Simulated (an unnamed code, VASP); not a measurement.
This is a calculation of Sb for the unnamed code.

Contents of input.yaml:

```yaml
crystal:
  lattice:
    - [2.1542, 1.2437279499, 3.758]
    - [-2.1542, 1.2437279499, 3.758]
    - [0.0, -2.4874558998, 3.758]
  atoms:
    - { symbol: Sb, position: [0.76651, 0.76651, 0.76651] }
    - { symbol: Sb, position: [0.23349, 0.23349, 0.23349] }
hamiltonian:
  xc: r2scan
  pseudopotentials: { kind: paw }
kpoints:
  mp_grid: { grid: [8, 8, 8] }
scf:
  occupations: { method: fermi_dirac, width: 0.05 }
output:
  forces: true
  stress: true
  eigenvalues: true
```

Potentials or basis: unnamed-code PAW.

The run is started by

```bash
$ dft run input.yaml --threads 2 --pin off --max-ram 5120MiB --backend cpu --events-out ev --progress --plain --runs-dir out
```

Problem. Translate it to VASP 6.6.1. Potentials there: VASP PAW PBE potentials, release 64 (Sb_d_GW).

Solution. As run (the cutoff follows the program's own potentials):

File POSCAR:

```
Sb
1.0
    2.1542000000      1.2437279499      3.7580000000
   -2.1542000000      1.2437279499      3.7580000000
    0.0000000000     -2.4874558998      3.7580000000
Sb
2
Direct
    0.7665100000      0.7665100000      0.7665100000
    0.2334900000      0.2334900000      0.2334900000
```

The input INCAR.step1:

```
SYSTEM = Sb
PREC = Accurate ; ENCUT = 550
ISMEAR = -1 ; SIGMA = 0.05
LREAL = .FALSE. ; LASPH = .TRUE.
NELM = 120 ; NBANDS = 22
GGA = PE ; ALGO = Normal
EDIFF = 1E-5 ; LWAVE = .TRUE.
LCHARG = .FALSE. ; GGA_COMPAT = .FALSE.
```

INCAR.step2

```
SYSTEM = Sb
PREC = Accurate ; ENCUT = 550
EDIFF = 1E-6 ; ISMEAR = -1
SIGMA = 0.05 ; LREAL = .FALSE.
LASPH = .TRUE. ; NELM = 120
ALGO = Normal ; ISIF = 2
LWAVE = .FALSE. ; LCHARG = .FALSE.
METAGGA = R2SCAN ; LMIXTAU = .TRUE.
NBANDS = 22 ; ISTART = 1
GGA_COMPAT = .FALSE.
```

Contents of KPOINTS:

```
regular mesh
0
G
  8 8 8
  0 0 0
```

Potentials or basis: VASP PAW PBE potentials, release 64 (Sb_d_GW).

Launch:

```sh
$ cat potpaw_PBE.64/Sb_d_GW/POTCAR > POTCAR
$ cp INCAR.step1 INCAR
$ mpirun -np 1 vasp_std > vasp.out
$ cp INCAR.step2 INCAR
$ mpirun -np 1 vasp_std > vasp.out
```

Both were run:

|  | VASP | unnamed code | unnamed code less VASP |
| --- | --- | --- | --- |
| gap on the k mesh at the Fermi level (eV) | none | none | - |
| pressure (GPa) | 1.6 | 1.7 | +0.03 |
| traceless stress, the component that is largest in VASP (GPa) | -0.14 | -0.13 | +0.009 |
| rms of the force components (eV/Å) | 0.004 | 0.004 | -0.0005 |

VASP's potentials were made for PBE, not for r2SCAN. Atom by atom the forces differ by 0.008 eV/Å (rms over components). A gap of «none» marks a metal or a gap that the smearing closes. The functional is the same, so the differences come from potentials, cutoffs and numerics.

Neither program's run includes spin-orbit coupling.

How long it took:

|  | unnamed code | VASP |
| --- | --- | --- |
| wall time | 6.1 s | not given |
| run on | 2 threads | 1 core |
| processor | Arm Neoverse V1 | Intel Xeon Platinum 8259CL (Skylake/Cascade Lake) |
| launch command | `dft run input.yaml --threads 2 --pin off --max-ram 5120MiB --backend cpu --events-out ev --progress --plain --runs-dir out` | `mpirun -np 1 vasp_std > vasp.out` |

Each time is that of a single run on a shared host, so it is rough. A time includes anything else that the run computed. The unnamed code was a development build. These times show the scale of the cost.
